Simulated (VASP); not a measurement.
# Rh (Pm-3m) in VASP: a series of runs

The runs below take Rh through single point, relaxation of cell and atoms, with PBEsol.

Program: VASP 6.6.1. These are calculated values, not measurements. Logs are shortened: lines on timing, memory, paths and dates and some standing lists are left out, and cuts for length are marked.

## Step 1: The cell of the first run

Symmetry: Pm-3m, No. 221, cubic system. The conventional cell has a = 2.367 Å, b = 2.367 Å, c = 2.367 Å, α = 90.00°, β = 90.00°, γ = 90.00°. Rh (site symmetry m-3m) has 6 Rh at 2.37 Å within 3.1 Å.

This isn't the form of Rh at room conditions, which is fcc.

## Step 2: Single point, PBEsol

Contents of INCAR:

```
PREC = Accurate
ENCUT = 500
EDIFF = 1E-6
ISMEAR = -1
SIGMA = 0.08
LREAL = False
LASPH = True
NELM = 120
ALGO = Normal
ISIF = 2
LWAVE = False
LCHARG = False
GGA = PS
NBANDS = 14
GGA_COMPAT = False
```

Contents of KPOINTS:

```
regular mesh
0
Gamma
  16 16 16
```

Contents of POSCAR:

```
Rh
1.0
    2.3673200456      0.0000000000      0.0000000000
    0.0000000000      2.3673200456      0.0000000000
    0.0000000000      0.0000000000      2.3673200456
Rh
1
Direct
    0.0000000000      0.0000000000      0.0000000000
```

Potentials or basis: VASP PAW PBE potentials, release 64 (Rh_pv).

Run with:

```sh
cat potpaw_PBE.64/Rh_pv/POTCAR > POTCAR
mpirun -np 1 vasp_std > vasp.out
```

OUTCAR:

```text
PREC = Accurate
   ENCUT = 500
   EDIFF = 1E-6
   ISMEAR = -1
   LREAL = False
   LASPH = True
   NELM = 120
   ISIF = 2
   GGA = PS

 ion  position               nearest neighbor table
   1  0.000  0.000  0.000-

  LATTYP: Found a simple cubic cell.
 ALAT       =     2.3673200456

  Lattice vectors:

 A1 = (   2.3673200456,   0.0000000000,   0.0000000000)
 A2 = (   0.0000000000,   2.3673200456,   0.0000000000)
 A3 = (   0.0000000000,   0.0000000000,   2.3673200456)

Analysis of symmetry for initial positions (statically):
=====================================================================
 Subroutine PRICEL returns:
 Original cell was already a primitive cell.

 Routine SETGRP: Setting up the symmetry group for a
 simple cubic supercell.

 Subroutine GETGRP returns: Found 48 space group operations
 (whereof 48 operations were pure point group operations)
 out of a pool of 48 trial point group operations.

The static configuration has the point symmetry O_h .

Analysis of symmetry for dynamics (positions and initial velocities):
=====================================================================
 Subroutine PRICEL returns:
 Original cell was already a primitive cell.

 Routine SETGRP: Setting up the symmetry group for a
 simple cubic supercell.

 Subroutine GETGRP returns: Found 48 space group operations
 (whereof 48 operations were pure point group operations)
 out of a pool of 48 trial point group operations.

The dynamic configuration has the point symmetry O_h .

 Subroutine INISYM returns: Found 48 space group operations
 (whereof 48 operations are pure point group operations),
 and found     1 'primitive' translations

----------------------------------------------------------------------------------------

                                     Primitive cell

  volume of cell :      13.2669

  direct lattice vectors                    reciprocal lattice vectors
     2.367320046  0.000000000  0.000000000     0.422418592  0.000000000  0.000000000
     0.000000000  2.367320046  0.000000000     0.000000000  0.422418592  0.000000000
     0.000000000  0.000000000  2.367320046     0.000000000  0.000000000  0.422418592

  length of vectors
     2.367320046  2.367320046  2.367320046     0.422418592  0.422418592  0.422418592

  position of ions in fractional coordinates (direct lattice)
     0.000000000  0.000000000  0.000000000

  ion indices of the primitive-cell ions
   primitive index   ion index
                 1           1

[... 78 lines left out ...]
   ISYM   =      2    0-nonsym 1-usesym 2-fastsym
   POTIM  = 0.5000    time-step for ionic-motion
   TEBEG  =    0.0;   TEEND  =   0.0 temperature during run
   PSTRESS=    0.0 pullay stress
   NELECT =      15.0000    total number of electrons
   NUPDOWN=      -1.0000    fix difference up-down
   EMIN   =  10.00;   EMAX   =-10.00  energy-range for DOS
   EFERMI =   0.00;   METHOD = LEGACY
   ISMEAR =    -1;   SIGMA  =   0.08  broadening in eV -4-tet -1-fermi 0-gaus
   EFERMI_NEDOS =   21; number of points for ismear=-14 and -15
   IALGO  =     38    algorithm
   IMIX   =      4    mixing-type and parameters
     AMIX     =   0.40;   BMIX     =  1.00
     AMIX_MAG =   1.60;   BMIX_MAG =  1.00
  volume/ion in A,a.u.               =      13.27        89.53
  Fermi-wavevector in a.u.,A,eV,Ry     =   1.705486  3.222902 39.575049  2.908684
  Thomas-Fermi vector in A             =   2.784698
   LORBIT       =      0    0 simple, 1 ext, 2 COOP (PROOUT), +10 PAW based schemes
   GGA     = PS    functional components
   LHFCALC =     F    Hartree Fock is set to
   AEXX    =    0.0000 exact exchange contribution
   IVDW    =     0    specifies the selected vdW correction
   LEPSILON=     F    determine dielectric tensor
   LRPA    =     F    only Hartree local field effects (RPA)
 non-spin polarized calculation
  energy-cutoff  :      500.00
  volume of cell :       13.27
 maximum number of plane-waves:       356
 NGX is ok and might be reduce to    18

 number of electron      14.9999988 magnetization

 Free energy of the ion-electron system (eV)
  ---------------------------------------------------
  ext. energy  EPLUGINS =         0.00000000
  ---------------------------------------------------
  free energy    TOTEN  =        -6.93566019 eV

  energy without entropy =       -6.90696366  energy(sigma->0) =       -6.92131192

 E-fermi :  12.5798     XC(G=0): -14.2909

 val. band max:       12.5487997893   @ k =   0.1875   0.1875   0.0625
 cond. band min:      12.6037333365   @ k =   0.5000   0.3125   0.1250
 fundamental gap:      0.0549335472
 Fermi energy:        12.5797808000

 k-point     1 :       0.0000    0.0000    0.0000
  band No.  band energies     occupation
      1     -33.6755      2.00000
      2     -33.6755      2.00000
      3     -33.6755      2.00000
      4       4.3482      2.00000
      5       5.7806      2.00000
      6       5.7806      2.00000
      7      13.6958      0.00000
      8      13.6958      0.00000
      9      13.6958      0.00000
     10      30.8570      0.00000
     11      30.8570      0.00000
     12      30.8570      0.00000
     13      33.1651      0.00000
     14      39.4818      0.00000
[... 377 lines left out ...]
      1     -34.9944      2.00000
      2     -33.7514      2.00000
      3     -33.5372      2.00000
      4       6.9042      2.00000
      5       7.8936      2.00000
      6       8.8596      2.00000
      7      10.8056      2.00000
      8      13.5278      0.00001
      9      13.8563      0.00000
     10      20.4620      0.00000
     11      30.6613      0.00000
     12      33.1677      0.00000
     13      34.7801      0.00000
     14      36.0158      0.00000

 [... further k-points ...]

------------------------ aborting loop because EDIFF is reached ----------------------------------------

  FORCE on cell =-STRESS in cart. coord.  units (eV):
  Direction    XX          YY          ZZ          XY          YZ          ZX
  --------------------------------------------------------------------------------------
  -------------------------------------------------------------------------------------
  Total        4.3380147      4.3380147      4.3380147      0.0000000      0.0000000     -0.0000000
  in kB      523.8786243    523.8786243    523.8786243      0.0000000      0.0000000     -0.0000000
  external PRESSURE =     523.8786243 kB  Pullay stress =       0.0000000 kB

 VOLUME and BASIS-vectors are now :
 -----------------------------------------------------------------------------
  energy-cutoff  :      500.00
  volume of cell :       13.27
      direct lattice vectors                 reciprocal lattice vectors
     2.367320046  0.000000000  0.000000000     0.422418592  0.000000000  0.000000000
     0.000000000  2.367320046  0.000000000     0.000000000  0.422418592  0.000000000
     0.000000000  0.000000000  2.367320046     0.000000000  0.000000000  0.422418592

 POSITION                                       TOTAL-FORCE (eV/Angst)
 -----------------------------------------------------------------------------------
      0.00000      0.00000      0.00000         0.000000      0.000000      0.000000
 -----------------------------------------------------------------------------------
    total drift:                               -0.000000      0.000000      0.000000

  FREE ENERGIE OF THE ION-ELECTRON SYSTEM (eV)
  ---------------------------------------------------
  free  energy   TOTEN  =        -6.9356601926 eV

  energy  without entropy=       -6.9069636565  energy(sigma->0) =       -6.92131192
```

Run time: 19 s. Hardware: 1 thread of Intel Xeon 8481C, shared host; peak memory 0.14 GiB.

Results:

- Free energy: -6.9357 eV
- Pressure: 52.4 GPa
- Band gap on the k mesh: zero (an odd number of electrons rules out a gap without spin polarisation)

Caveat: the cell stands under pressure; the PAW data sets were made with another functional, which shifts forces and pressure a little.

(Continued in part 2 of 2.)

The gap in the log of VASP goes by the Fermi energy; the results here count the filled bands.